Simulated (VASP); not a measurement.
**Cd4Se: single point with PBE**

Crystal: Cd4Se.

```
Cd Se
1.0
     3.31125    0.00000    0.00000
    -1.65562    2.86763    0.00000
     0.00000    0.00000   12.39085
Cd Se
4 1
Direct
  0.33333 0.66667 0.59475
  0.66667 0.33333 0.40525
  0.00000 0.00000 0.77937
  0.00000 0.00000 0.22063
  0.00000 0.00000 0.00000
```

The cell was generated, and may not be a known phase.

* Program: VASP 6.6.1
* Task: single point
* Functional: PBE
* Potentials or basis: VASP PAW PBE potentials, release 64 (Cd, Se)
* Cutoff: 500 eV
* k mesh: 5 × 5 × 2
* Occupations: gaussian, width 0.2 eV
* Spin: no spin polarisation

```yaml
Pressure: 0.1 GPa
Largest_force: 0.016 eV/Å
Band_gap_on_the_k_mesh: zero (bands 27 and 28 overlap by 1.97 eV)
```

Forces in eV/Å, atoms in the order of the input:
```
Cd   0.000  0.000 -0.007
Cd   0.000  0.000  0.007
Cd   0.000  0.000  0.016
Cd   0.000  0.000 -0.016
Se   0.000  0.000  0.000
```

Stress tensor (GPa, compression positive):
```
-0.10  0.00  0.00
 0.00 -0.10  0.00
 0.00  0.00  0.64
```

Levels at points of the mesh, in eV from the Fermi level:
| k point | band 23 | band 24 | band 25 | band 26 | band 27 | band 28 | band 29 | band 30 | band 31 | band 32 |
| --- | --- | --- | --- | --- | --- | --- | --- | --- | --- | --- |
| (0.00, 0.00, 0.00) | -7.19 | -4.55 | -4.44 | 0.65 | 1.04 | 1.54 | 1.54 | 6.87 | 8.13 | 9.45 |
| (0.00, 0.00, 0.50) | -6.71 | -5.88 | -2.64 | -1.51 | 1.54 | 1.54 | 3.36 | 4.99 | 8.30 | 10.72 |

It took 46 s on 1 thread of Intel Xeon 8481C, on a shared host, peak memory 0.22 GiB.

Caveat: the k points lie up to 0.44 Å⁻¹ apart, too coarse for converged energies and pressures of a metal.
